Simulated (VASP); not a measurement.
A run of VASP 6.6.1 is set up as follows.

The input INCAR:

```
ALGO = Fast
EDIFF = 1E-6
EDIFFG = -0.01
ENCUT = 600
GGA = PE
IBRION = 2
ISIF = 3
ISMEAR = 0
LASPH = True
LCHARG = False
LREAL = False
LWAVE = False
NELM = 100
NSW = 100
PREC = Accurate
SIGMA = 0.1
```

The input KPOINTS:

```
k-points
0
Gamma
  12 12 4
```

File POSCAR:

```
Pb3O2
1.0
    3.5634382096      0.0000000000      0.0000000000
   -1.7817191048      3.0860280143      0.0000000000
    0.0000000000      0.0000000000      9.4743693226
Pb O
3 2
Direct
    0.0000000000      0.0000000000      0.0000000000
    0.3333333333      0.6666666667      0.6620061686
    0.6666666667      0.3333333333      0.3379938314
    0.3333333333      0.6666666667      0.1778901252
    0.6666666667      0.3333333333      0.8221098748
```

Potentials or basis: VASP PAW PBE potentials, release 64 (Pb_d, O).

Run with:

```sh
$ cat potpaw_PBE.64/Pb_d/POTCAR potpaw_PBE.64/O/POTCAR > POTCAR
$ mpirun -np 1 vasp_std > vasp.out
```

Task: Estimate the space group after relaxing (to 0.1 Å).

Result: P-3m1 (No. 164).

Task: Predict the relaxed volume.

Result: 20.91 Å³/atom.

The path:
| step | energy change (eV) | largest force (eV/Å) | pressure (GPa) | volume (Å³) |
| --- | --- | --- | --- | --- |
| 1 | 0.0000 | 0.0288 | 0.10 | 104.19 |
| 2 | -0.0014 | 0.0413 | -0.07 | 104.39 |
| 3 | -0.0030 | 0.0823 | -0.43 | 104.87 |
| 4 | -0.0038 | 0.0709 | -0.35 | 104.74 |
| 5 | -0.0052 | 0.0438 | -0.04 | 104.32 |
| 6 | -0.0054 | 0.0328 | 0.07 | 104.17 |
| 7 | -0.0055 | 0.0309 | 0.07 | 104.21 |
| 8 | -0.0058 | 0.0228 | 0.04 | 104.33 |
| 9 | -0.0061 | 0.0224 | -0.04 | 104.58 |
| 10 | -0.0062 | 0.0228 | -0.05 | 104.70 |
| 11 | -0.0062 | 0.0238 | -0.13 | 104.94 |
| 12 | -0.0062 | 0.0232 | -0.09 | 104.76 |
| 13 | -0.0063 | 0.0266 | 0.10 | 104.57 |
| 14 | -0.0063 | 0.0243 | 0.04 | 104.63 |
| 15 | -0.0063 | 0.0216 | 0.02 | 104.62 |
| 16 | -0.0064 | 0.0192 | 0.04 | 104.60 |
| 17 | -0.0066 | 0.0049 | 0.06 | 104.55 |

Cost: the PBE cell relaxation behind this (5 atoms in its input) took 59 min on one MPI rank of virtual AMD Turin. The host was shared with other jobs.
